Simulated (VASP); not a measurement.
A run of VASP 6.6.1:

File INCAR:

```
PREC     = Accurate       # precision mode
ENCUT    = 500            # plane-wave cutoff, eV
EDIFF    = 1E-6           # SCF threshold, eV
ISMEAR   = 0              # smearing method
SIGMA    = 0.15           # smearing width, eV
LREAL    = F              # projectors in reciprocal space
LASPH    = T              # aspherical terms in the spheres
NELM     = 120            # most SCF steps
ALGO     = Normal         # electronic algorithm
ISIF     = 2              # what is computed and relaxed
LWAVE    = F              # write WAVECAR
LCHARG   = F              # write CHGCAR
GGA      = PE             # functional
IVDW     = 12             # dispersion correction
NBANDS   = 32             # bands
GGA_COMPAT= F
```

Contents of KPOINTS:

```
regular mesh
0
Gamma
  13 13 4
```

POSCAR

```
TaS2
1.0
   -3.3283270127      0.0000000000      0.0000000000
   -1.6641635063     -2.8824157451      0.0000000000
    0.0000000000      0.0000000000     11.5736721893
Ta S
2 4
Direct
    0.0000000000      1.0000000000      0.5000000000
    0.0000000000      1.0000000000      0.0000000000
    0.3333333333      0.3333333333      0.1334992253
    0.3333333333      0.3333333333      0.6334992253
    0.6666666667      0.6666666667      0.3665007747
    0.6666666667      0.6666666667      0.8665007747
```

Potentials or basis: VASP PAW PBE potentials, release 64 (Ta_pv, S).

Run with:

```sh
$ cat potpaw_PBE.64/Ta_pv/POTCAR potpaw_PBE.64/S/POTCAR > POTCAR
$ mpirun -np 1 vasp_std > vasp.out
```

Hardware: 1 thread of Intel(R) Xeon(R) Platinum 8259CL CPU @ 2.50GHz (Skylake/Cascade Lake) (shared host).

How long does it take, and how much memory?

Run time: 2.7 min on 1 thread of Intel(R) Xeon(R) Platinum 8259CL CPU @ 2.50GHz (Skylake/Cascade Lake), with other jobs on the host, peak memory 0.35 GiB. Counts: scf iterations 14, k points 77.
